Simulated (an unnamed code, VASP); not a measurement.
**HfMgB12Mo4 in VASP and in the unnamed code**

```
B Mg Mo Hf
1.0
     4.60005   -2.65583   -0.00130
    -4.60028   -2.65623   -0.00040
     0.00065   -0.00213   -6.63254
B Mg Mo Hf
12 1 4 1
Direct
  0.99886 0.32931 0.25318
  0.00522 0.33550 0.74762
  0.33127 0.99893 0.25330
  0.33116 0.99276 0.74759
  0.66873 0.66679 0.25322
  0.66240 0.66670 0.74748
  0.33131 0.32923 0.25332
  0.33116 0.33534 0.74761
  0.66870 0.99890 0.25323
  0.66235 0.99262 0.74750
  0.99894 0.66657 0.25314
  0.00524 0.66671 0.74757
  0.99940 0.99827 0.50188
  0.33242 0.66449 0.48373
  0.33359 0.66513 0.01978
  0.66623 0.33152 0.50941
  0.99958 0.99799 0.99266
  0.66634 0.33159 0.99736
```

Alike in both runs: task relaxation of cell and atoms; functional PBE; k mesh 5 × 5 × 3; occupations gaussian, width 0.1 eV; no spin polarisation.

|  | VASP | unnamed code |
| --- | --- | --- |
| version | VASP 6.6.1 | unnamed code |
| potentials or method | VASP PAW PBE potentials, release 64 (B, Mg, Mo_sv, Hf_pv) | scalar-relativistic, plane waves, PAW |
| plane-wave cutoff (eV) | 600 | 420 |
| valence electrons in the cell | 104 | 128 |

The unnamed code gave:

* gap on the k mesh at the Fermi level, each at its own relaxed structure (eV): none
* relaxed volume (Å³/atom): 9.02
* relaxed length of the cell vector where the two differ most in proportion (Å): 5.314

Q: Estimate VASP's values.

A: gap on the k mesh at the Fermi level, each at its own relaxed structure (eV): none; relaxed volume (Å³/atom): 9.01; relaxed length of the cell vector where the two differ most in proportion (Å): 5.311.

A gap of «none» marks a metal or a gap that the smearing closes. VASP's potentials hold 104 valence electrons a cell and the unnamed code's 128, so a difference there can come from the potentials and not from the codes.

Neither program's run includes spin-orbit coupling.

Run times:

- unnamed code: 59 s of wall time on 4 threads of an AMD EPYC 7B13 (Zen 3), started by `dft run input.yaml --threads 4 --pin off --max-ram 9216MiB --backend cpu --events-out ev --progress --plain --runs-dir out`.

Each run was timed once on a shared host, so it is rough. The unnamed code's time covers its whole relaxation, of 4 steps. The unnamed code was a development build. These times show the scale of the cost.
